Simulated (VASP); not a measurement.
# WC (P-6m2) in VASP: single point with PBE

Aim: the single point of WC with PBE.

All numbers are computed with VASP 6.6.1; they aren't measurements. Logs are shortened: lines on timing, memory, paths and dates and some standing lists are left out, and cuts for length are marked.

## 1. The cell of the first run

The structure is hexagonal, space group P-6m2 (No. 187). Conventional cell: a = 2.922 Å, b = 2.922 Å, c = 2.846 Å, α = 90.00°, β = 90.00°, γ = 120.00°. W (site symmetry -6m2) has 6 C at 2.21 Å and 8 W at 2.85 to 2.92 Å within 3.0 Å. Within 3.0 Å of C (site symmetry -6m2) lie 6 W at 2.21 Å and 8 C at 2.85 to 2.92 Å.

## 2. Single point, PBE

The input, INCAR:

```
SYSTEM = WC
  ALGO = Normal
  EDIFF = 1E-6
  ENCUT = 600
  GGA = PE
  GGA_COMPAT = .False.
  ISIF = 2
  ISMEAR = 1
  LASPH = .True.
  LCHARG = .False.
  LREAL = .False.
  LWAVE = .False.
  NBANDS = 16
  NELM = 120
  PREC = Accurate
  SIGMA = 0.1
```

The input, KPOINTS:

```
k-points
0
Gamma
  15 15 14
  0 0 0
```

The input, POSCAR:

```
WC
1.0
    2.9220740572      0.0000000000      0.0000000000
   -1.4610370286      2.5305903653      0.0000000000
    0.0000000000      0.0000000000      2.8463241599
W C
1 1
Direct
    0.0000000000      0.0000000000      0.0000000000
    0.6666666667      0.3333333333      0.5000000000
```

Potentials or basis: VASP PAW PBE potentials, release 64 (W_sv, C).

Command:

```
$ cat potpaw_PBE.64/W_sv/POTCAR potpaw_PBE.64/C/POTCAR > POTCAR
$ mpirun -np 1 vasp_std > vasp.out
```

OUTCAR:

```text
SYSTEM = WC
   EDIFF = 1E-6
   ENCUT = 600
   GGA = PE
   ISIF = 2
   ISMEAR = 1
   LASPH = .True.
   LREAL = .False.
   NELM = 120
   PREC = Accurate

 ion  position               nearest neighbor table
   1  0.000  0.000  0.000-   2 2.21   2 2.21   2 2.21   2 2.21   2 2.21   2 2.21
   2  0.667  0.333  0.500-   1 2.21   1 2.21   1 2.21   1 2.21   1 2.21   1 2.21

  LATTYP: Found a hexagonal cell.
 ALAT       =     2.9220740572
 C/A-ratio  =     0.9740766675

  Lattice vectors:

 A1 = (   2.9220740572,   0.0000000000,   0.0000000000)
 A2 = (  -1.4610370286,   2.5305903653,   0.0000000000)
 A3 = (   0.0000000000,   0.0000000000,   2.8463241599)

Analysis of symmetry for initial positions (statically):
=====================================================================
 Subroutine PRICEL returns:
 Original cell was already a primitive cell.

 Routine SETGRP: Setting up the symmetry group for a
 hexagonal supercell.

 Subroutine GETGRP returns: Found 12 space group operations
 (whereof 12 operations were pure point group operations)
 out of a pool of 24 trial point group operations.

The static configuration has the point symmetry D_3h.

Analysis of symmetry for dynamics (positions and initial velocities):
=====================================================================
 Subroutine PRICEL returns:
 Original cell was already a primitive cell.

 Routine SETGRP: Setting up the symmetry group for a
 hexagonal supercell.

 Subroutine GETGRP returns: Found 12 space group operations
 (whereof 12 operations were pure point group operations)
 out of a pool of 24 trial point group operations.

The dynamic configuration has the point symmetry D_3h.

 Subroutine INISYM returns: Found 12 space group operations
 (whereof 12 operations are pure point group operations),
 and found     1 'primitive' translations

----------------------------------------------------------------------------------------

                                     Primitive cell

  volume of cell :      21.0474

  direct lattice vectors                    reciprocal lattice vectors
     2.922074057  0.000000000  0.000000000     0.342222675  0.197582353  0.000000000
    -1.461037029  2.530590365  0.000000000     0.000000000  0.395164707  0.000000000
     0.000000000  0.000000000  2.846324160     0.000000000  0.000000000  0.351330328

  length of vectors
     2.922074057  2.922074057  2.846324160     0.395164707  0.395164707  0.351330328

  position of ions in fractional coordinates (direct lattice)
     0.000000000  0.000000000  0.000000000
     0.666666667  0.333333333  0.500000000

  ion indices of the primitive-cell ions
   primitive index   ion index
                 1           1
                 2           2

----------------------------------------------------------------------------------------

 KPOINTS: k-points

Automatic generation of k-mesh.
 Grid dimensions read from file:
 generate k-points for:   15   15   14

 Generating k-lattice:

  Cartesian coordinates                     Fractional coordinates (reciprocal lattice)
     0.022814845  0.013172157  0.000000000     0.066666667  0.000000000  0.000000000
     0.000000000  0.026344314  0.000000000     0.000000000  0.066666667  0.000000000
     0.000000000  0.000000000  0.025095023     0.000000000  0.000000000  0.071428571

  Length of vectors
     0.026344314  0.026344314  0.025095023

  Shift w.r.t. Gamma in fractional coordinates (k-lattice)
     0.000000000  0.000000000  0.000000000

 Subroutine IBZKPT returns following result:
 ===========================================

 Found    216 irreducible k-points:

 Following reciprocal coordinates:
            Coordinates               Weight
  0.000000  0.000000  0.000000      1.000000
  0.066667 -0.000000  0.000000      6.000000
  0.133333  0.000000  0.000000      6.000000
  0.200000  0.000000  0.000000      6.000000
  0.266667  0.000000  0.000000      6.000000
  0.333333  0.000000  0.000000      6.000000
[... 16 lines left out ...]
  0.333333  0.200000  0.000000     12.000000
  0.400000  0.200000  0.000000      6.000000
 [... further k-points ...]
   k-points           NKPTS =    216   k-points in BZ     NKDIM =    216   number of bands    NBANDS=     16
   number of dos      NEDOS =    301   number of ions     NIONS =      2
   total plane-waves  NPLWV =  13824
   dimension x,y,z NGX =    24 NGY =   24 NGZ =   24
   dimension x,y,z NGXF=    48 NGYF=   48 NGZF=   48
   ions per type =               1   1
   NGX,Y,Z   is equivalent  to a cutoff of  13.65, 13.65, 14.02 a.u.
   NGXF,Y,Z  is equivalent  to a cutoff of  27.31, 27.31, 28.04 a.u.
 SYSTEM =  WC
   PREC   = accura    normal or accurate (medium, high low for compatibility)
   ISTART =      0    job   : 0-new  1-cont  2-samecut
   ICHARG =      2    charge: 1-file 2-atom 10-const
   ISPIN  =      1    spin polarized calculation?
   LNONCOLLINEAR =      F non collinear calculations
   LSORBIT =      F    spin-orbit coupling
   LASPH  =      T    aspherical Exc in radial PAW
   ENCUT  =  600.0 eV  44.10 Ry    6.64 a.u.   5.84  5.84  5.68*2*pi/ulx,y,z
   NELM   =    120;   NELMIN=  2; NELMDL= -5     # of ELM steps
   EDIFF  = 0.1E-05   stopping-criterion for ELM
   LREAL  =      F    real-space projection
   EDIFFG = 0.1E-04   stopping-criterion for IOM
   NSW    =      0    number of steps for IOM
   IBRION =     -1    ionic relax: 0-MD 1-quasi-New 2-CG
   NFREE  =      0    steps in history (QN), initial steepest desc. (CG)
   ISIF   =      2    stress and relaxation
   ISYM   =      2    0-nonsym 1-usesym 2-fastsym
   POTIM  = 0.5000    time-step for ionic-motion
   TEBEG  =    0.0;   TEEND  =   0.0 temperature during run
   PSTRESS=    0.0 pullay stress
   NELECT =      18.0000    total number of electrons
   NUPDOWN=      -1.0000    fix difference up-down
   EMIN   =  10.00;   EMAX   =-10.00  energy-range for DOS
   EFERMI =   0.00;   METHOD = LEGACY
   ISMEAR =     1;   SIGMA  =   0.10  broadening in eV -4-tet -1-fermi 0-gaus
   EFERMI_NEDOS =   21; number of points for ismear=-14 and -15
   IALGO  =     38    algorithm
   IMIX   =      4    mixing-type and parameters
     AMIX     =   0.40;   BMIX     =  1.00
     AMIX_MAG =   1.60;   BMIX_MAG =  1.00
  volume/ion in A,a.u.               =      10.52        71.02
  Fermi-wavevector in a.u.,A,eV,Ry     =   1.553936  2.936514 32.854230  2.414718
  Thomas-Fermi vector in A             =   2.658095
   LORBIT       =      0    0 simple, 1 ext, 2 COOP (PROOUT), +10 PAW based schemes
   GGA     = PE    functional components
   LHFCALC =     F    Hartree Fock is set to
   AEXX    =    0.0000 exact exchange contribution
   IVDW    =     0    specifies the selected vdW correction
   LEPSILON=     F    determine dielectric tensor
   LRPA    =     F    only Hartree local field effects (RPA)
 non-spin polarized calculation
 Methfessel and Paxton  Order N= 1 SIGMA  =   0.10
  energy-cutoff  :      600.00
  volume of cell :       21.05
 maximum number of plane-waves:       720
 NGX is ok and might be reduce to    24

 number of electron      18.0000000 magnetization

 Free energy of the ion-electron system (eV)
  ---------------------------------------------------
  ext. energy  EPLUGINS =         0.00000000
  ---------------------------------------------------
  free energy    TOTEN  =       -22.45035149 eV

  energy without entropy =      -22.45044916  energy(sigma->0) =      -22.45038405

 E-fermi :  10.8517     XC(G=0): -13.7205

 val. band max:       10.8242379334   @ k =   0.3333   0.3333   0.0714
 cond. band min:      10.8525714151   @ k =   0.0667   0.0667   0.3571
 fundamental gap:      0.0283334817
 Fermi energy:        10.8516976262

 k-point     1 :       0.0000    0.0000    0.0000
  band No.  band energies     occupation
      1     -63.1531      2.00000
      2     -27.1282      2.00000
      3     -27.0403      2.00000
      4     -27.0403      2.00000
      5      -3.4645      2.00000
      6       6.6491      2.00000
[... 8 lines left out ...]
     15      25.0960      0.00000
     16      27.4744      0.00000

 k-point     2 :       0.0667   -0.0000    0.0000
  band No.  band energies     occupation
      1     -63.1508      2.00000
      2     -27.1238      2.00000
      3     -27.0753      2.00000
      4     -27.0483      2.00000
      5      -3.3497      2.00000
      6       6.6859      2.00000
[... 8 lines left out ...]
     15      24.8524      0.00000
     16      27.7169      0.00000

 k-point     3 :       0.1333    0.0000    0.0000
  band No.  band energies     occupation
      1     -63.1442      2.00000
      2     -27.1734      2.00000
      3     -27.1111      2.00000
      4     -27.0706      2.00000
      5      -3.0181      2.00000
      6       6.5299      2.00000
[... 8 lines left out ...]
     15      24.5234      0.00000
     16      28.4044      0.00000

 k-point     4 :       0.2000    0.0000    0.0000
  band No.  band energies     occupation
      1     -63.1344      2.00000
      2     -27.3153      2.00000
      3     -27.1034      2.00000
      4     -27.0924      2.00000
      5      -2.5062      2.00000
      6       5.9367      2.00000
[... 8 lines left out ...]
     15      24.4970      0.00000
     16      29.2036      0.00000

 k-point     5 :       0.2667    0.0000    0.0000
  band No.  band energies     occupation
      1     -63.1233      2.00000
      2     -27.4748      2.00000
      3     -27.1408      2.00000
      4     -27.0708      2.00000
      5      -1.8723      2.00000
      6       5.2666      2.00000
[... 8 lines left out ...]
     15      24.9842      0.00000
     16      28.7256      0.00000

 k-point     6 :       0.3333    0.0000    0.0000
  band No.  band energies     occupation
      1     -63.1126      2.00000
      2     -27.6239      2.00000
      3     -27.1763      2.00000
      4     -27.0500      2.00000
      5      -1.1977      2.00000
      6       4.6688      2.00000
[... 8 lines left out ...]
     15      25.6429      0.00000
     16      27.3989      0.00000

 k-point     7 :       0.4000    0.0000    0.0000
  band No.  band energies     occupation
      1     -63.1042      2.00000
      2     -27.7383      2.00000
      3     -27.2039      2.00000
      4     -27.0338      2.00000
      5      -0.5959      2.00000
      6       4.2079      2.00000
[... 8 lines left out ...]
     15      24.6771      0.00000
     16      27.8681      0.00000

 k-point     8 :       0.4667   -0.0000    0.0000
  band No.  band energies     occupation
      1     -63.0996      2.00000
      2     -27.8001      2.00000
      3     -27.2189      2.00000
      4     -27.0249      2.00000
      5      -0.2223      2.00000
      6       3.9445      2.00000
[... 8 lines left out ...]
     15      23.6760      0.00000
     16      28.6627      0.00000

 k-point     9 :       0.0667    0.0667    0.0000
  band No.  band energies     occupation
      1     -63.1463      2.00000
      2     -27.1407      2.00000
      3     -27.1152      2.00000
      4     -27.0646      2.00000
      5      -3.1264      2.00000
      6       6.6300      2.00000
[... 8 lines left out ...]
     15      24.5983      0.00000
     16      28.1342      0.00000
[... 172 lines left out ...]
 k-point    19 :       0.3333    0.1333    0.0000
  band No.  band energies     occupation
      1     -63.1017      2.00000
      2     -27.7117      2.00000
      3     -27.2790      2.00000
      4     -27.0288      2.00000
      5      -0.3590      2.00000
      6       4.2653      2.00000
[... 8 lines left out ...]
     15      25.3203      0.00000
     16      27.6308      0.00000

 k-point    20 :       0.4000    0.1333    0.0000
  band No.  band energies     occupation
      1     -63.0974      2.00000
      2     -27.7611      2.00000
      3     -27.3005      2.00000
      4     -27.0207      2.00000
      5       0.0060      2.00000
      6       4.0565      2.00000
[... 8 lines left out ...]
     15      24.4776      0.00000
     16      28.2736      0.00000

 k-point    21 :       0.2000    0.2000    0.0000
  band No.  band energies     occupation
      1     -63.1100      2.00000
      2     -27.5909      2.00000
      3     -27.2580      2.00000
      4     -27.0451      2.00000
      5      -0.9909      2.00000
      6       4.7289      2.00000
[... 8 lines left out ...]
     15      25.8623      0.00000
     16      27.4987      0.00000

 k-point    22 :       0.2667    0.2000    0.0000
  band No.  band energies     occupation
      1     -63.1021      2.00000
      2     -27.6609      2.00000
      3     -27.3245      2.00000
      4     -27.0298      2.00000
      5      -0.3816      2.00000
      6       4.4209      2.00000
[... 8 lines left out ...]
     15      26.1316      0.00000
     16      27.2686      0.00000

 k-point    23 :       0.3333    0.2000    0.0000
  band No.  band energies     occupation
      1     -63.0967      2.00000
      2     -27.7046      2.00000
      3     -27.3729      2.00000
      4     -27.0193      2.00000
      5       0.0917      2.00000
      6       4.2304      2.00000
[... 8 lines left out ...]
     15      25.5380      0.00000
     16      27.7953      0.00000

 k-point    24 :       0.4000    0.2000    0.0000
  band No.  band energies     occupation
      1     -63.0948      2.00000
      2     -27.7194      2.00000
      3     -27.3906      2.00000
      4     -27.0157      2.00000
      5       0.2752      2.00000
      6       4.1673      2.00000
[... 8 lines left out ...]
     15      25.0929      0.00000
     16      27.9458      0.00000

 [... further k-points ...]

------------------------ aborting loop because EDIFF is reached ----------------------------------------

  FORCE on cell =-STRESS in cart. coord.  units (eV):
  Direction    XX          YY          ZZ          XY          YZ          ZX
  --------------------------------------------------------------------------------------
  -------------------------------------------------------------------------------------
  Total        0.1101333      0.1101333      0.1449483     -0.0000000      0.0000000      0.0000000
  in kB        8.3836233      8.3836233     11.0338330     -0.0000000      0.0000000      0.0000000
  external PRESSURE =       9.2670265 kB  Pullay stress =       0.0000000 kB

 VOLUME and BASIS-vectors are now :
 -----------------------------------------------------------------------------
  energy-cutoff  :      600.00
  volume of cell :       21.05
      direct lattice vectors                 reciprocal lattice vectors
     2.922074057  0.000000000  0.000000000     0.342222675  0.197582353  0.000000000
    -1.461037029  2.530590365  0.000000000     0.000000000  0.395164707  0.000000000
     0.000000000  0.000000000  2.846324160     0.000000000  0.000000000  0.351330328

 POSITION                                       TOTAL-FORCE (eV/Angst)
 -----------------------------------------------------------------------------------
      0.00000      0.00000      0.00000        -0.000000      0.000000      0.000000
      1.46104      0.84353      1.42316         0.000000     -0.000000      0.000000
 -----------------------------------------------------------------------------------
    total drift:                                0.000000     -0.000000      0.000000

  FREE ENERGIE OF THE ION-ELECTRON SYSTEM (eV)
  ---------------------------------------------------
  free  energy   TOTEN  =       -22.4503514940 eV

  energy  without entropy=      -22.4504491565  energy(sigma->0) =      -22.45038405
```

Wall time 43 s (1 thread of Intel Xeon 8481C, shared host); peak memory 0.21 GiB.

What came out:

```yaml
Free_energy: -22.4504 eV
Pressure: 0.9 GPa
Band_gap_on_the_k_mesh: zero (bands 9 and 10 overlap by 1.20 eV)
```

Levels at points of the mesh, in eV from the Fermi level:
```
           k point  band 6  band 7  band 8  band 9  band 10  band 11  band 12  band 13
(0.00, 0.00, 0.00)   -4.20   -3.26   -3.26    0.13     3.20     3.20     5.58     5.58
(0.00, 0.00, 0.50)   -8.53   -1.97   -1.97   -0.54    -0.54     3.67     4.50     4.50
```

Caveat: spin-orbit coupling is left out, which moves the levels of the heavy elements.

The gap in the log of VASP goes by the Fermi energy; the results here count the filled bands.